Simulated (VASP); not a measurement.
Here is a VASP 6.6.1 calculation.

INCAR

```
ALGO = Normal
EDIFF = 1E-6
ENCUT = 600
GGA = RE
GGA_COMPAT = F
ISIF = 2
ISMEAR = 1
IVDW = 12
LASPH = T
LCHARG = T
LELF = T
LMAXMIX = 6
LREAL = F
LVHAR = T
LWAVE = F
NBANDS = 22
NELM = 200
PREC = Accurate
SIGMA = 0.15
```

The input KPOINTS:

```
k-points
0
Gamma
  8 8 8
```

Contents of POSCAR:

```
YbH3
1.0
    0.0000000000      2.4811386933      2.4811386933
    2.4811386933      0.0000000000      2.4811386933
    2.4811386933      2.4811386933      0.0000000000
Yb H
1 3
Direct
    0.0000000000      0.0000000000      0.0000000000
    0.7500000000      0.7500000000      0.7500000000
    0.2500000000      0.2500000000      0.2500000000
    0.5000000000      0.5000000000      0.5000000000
```

Potentials or basis: VASP PAW PBE potentials, release 64 (Yb, H).

Launch:

```bash
$ cat potpaw_PBE.64/Yb/POTCAR potpaw_PBE.64/H/POTCAR > POTCAR
$ mpirun -np 1 vasp_std > vasp.out
```

(1) Predict the pressure.

(2) Estimate the band gap on the k mesh.

(3) What does it give for the dispersion energy per atom?

Answers

(1) 1.0 GPa.

(2) zero (an odd number of electrons rules out a gap without spin polarisation).

(3) -0.369 eV.

Caveat: the PAW data sets were made with another functional, which shifts forces and pressure a little; spin-orbit coupling is left out, which moves the levels of the heavy elements; an odd number of electrons without spin polarisation forces a metal; a magnetic or distorted state may lie lower.

The revPBE+D3(BJ) single point behind this (4 atoms in its input) took 37 s (wall time) on one MPI rank of AMD EPYC 9R45 (Zen 5). The host was shared, so the time is rough.
